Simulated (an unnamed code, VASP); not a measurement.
# Ga3As2N: VASP beside the unnamed code

```
Ga As N
1.0
    -1.89740    1.89740    7.96271
     1.89740   -1.89740    7.96271
     1.89740    1.89740   -7.96271
Ga As N
3 2 1
Direct
  0.81083 0.81083 0.00000
  0.18917 0.18917 0.00000
  0.50000 0.50000 0.00000
  0.09424 0.59424 0.50000
  0.40576 0.90576 0.50000
  0.75000 0.25000 0.50000
```

Alike in both runs: functional PBE; k mesh 14 × 14 × 14; occupations gaussian, width 0.1 eV; no spin polarisation.

The unnamed code relaxed the structure, and its values are those at the end. VASP's run is a single point on that final structure, the one shown.

|  | VASP | unnamed code |
| --- | --- | --- |
| version | VASP 6.6.1 | unnamed code |
| potentials or method | VASP PAW PBE potentials, release 64 (Ga_d, As, N) | scalar-relativistic, plane waves, PAW |
| plane-wave cutoff (eV) | 520 | 420 |
| valence electrons in the cell | 54 | 74 |

The unnamed code gave:

```
gap on the k mesh at the Fermi level (eV) : none
pressure (GPa)                            : 0.0
```

Task: Which values does VASP return?

Result: gap on the k mesh at the Fermi level (eV): none; pressure (GPa): 0.3.

A gap of «none» marks a metal or a gap that the smearing closes. With one functional, cell and mesh, what is left measures potentials, basis and numerics. VASP's potentials hold 54 valence electrons a cell and the unnamed code's 74, so a difference there can come from the potentials and not from the codes.

Time and hardware:

- unnamed code: 16 min of wall time on 1 thread of an AMD EPYC (Zen 3), started by `dft run input.yaml --threads 1 --pin off --max-ram 2560MiB --backend cpu --events-out ev --progress --plain --runs-dir out`.

Each run was timed once on a host shared with other jobs, which can slow it. The unnamed code's time covers its whole relaxation, of 3 steps. The unnamed code was a development build.
